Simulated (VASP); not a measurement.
Write the native input for VASP 6.6.1 that does the following.

| Quantity | Value |
| --- | --- |
| Task | single point |
| Functional | PBEsol |
| Dispersion | D3(BJ) |
| Potentials or basis | VASP PAW PBE potentials, release 64 (Sn_d, O) |
| Cutoff | 520 eV |
| k mesh | 12 × 12 × 10 |
| Occupations | gaussian, width 0.15 eV |
| Spin | no spin polarisation |
| Dipole correction | no |
| Further INCAR settings | ALGO = Normal; EDIFF = 1e-06; NBANDS = 28 |

The structure of SnO lies in POSCAR:

```
SnO
1.0
    3.8020000000      0.0000000000      0.0000000000
    0.0000000000      3.8020000000      0.0000000000
    0.0000000000      0.0000000000      4.8360000000
Sn O
2 2
Direct
    0.0000000000      0.4408206207      0.2385000000
    0.5000000000      0.0000000000      0.7615000000
    0.0000000000      0.0000000000      0.0000000000
    0.5000000000      0.5000000000      0.0000000000
```

This cell differs from its parent crystal: atom 1 (Sn) moved by (-0.225, +0.000) A along y and z.

The input as run:

INCAR

```
SYSTEM = SnO
PREC = Accurate ; ENCUT = 520
EDIFF = 1E-6 ; ISMEAR = 0
SIGMA = 0.15 ; LREAL = .FALSE.
LASPH = .TRUE. ; NELM = 80
ALGO = Normal ; ISIF = 2
LWAVE = .FALSE. ; LCHARG = .FALSE.
GGA = PS ; IVDW = 12
NBANDS = 28
```

KPOINTS

```
regular mesh
0
G
  12 12 10
  0 0 0
```

Potentials or basis: VASP PAW PBE potentials, release 64 (Sn_d, O).

Launch:

```console
$ cat potpaw_PBE.64/Sn_d/POTCAR potpaw_PBE.64/O/POTCAR > POTCAR
$ mpirun -np 1 vasp_std > vasp.out
```

Results of the run:

The pressure is -0.4 GPa, the largest force is 1.498 eV/Å and the band gap on the k mesh is 0.03 eV (least direct gap 1.94 eV). The dispersion energy per atom is -0.216 eV.

Caveat: the cell differs from its parent crystal (atom 1 (Sn) moved by (-0.225, +0.000) A along y and z); the smearing spreads over this small gap; semilocal functionals underestimate gaps, and a narrow one can read as zero; the PAW data sets were made with another functional, which shifts forces and pressure a little; spin-orbit coupling is left out, which moves the levels of the heavy elements.

Wall time 9.8 min on 1 thread of Intel(R) Xeon(R) Platinum 8259CL CPU @ 2.50GHz (Skylake/Cascade Lake), on a shared host, peak memory 0.72 GiB.
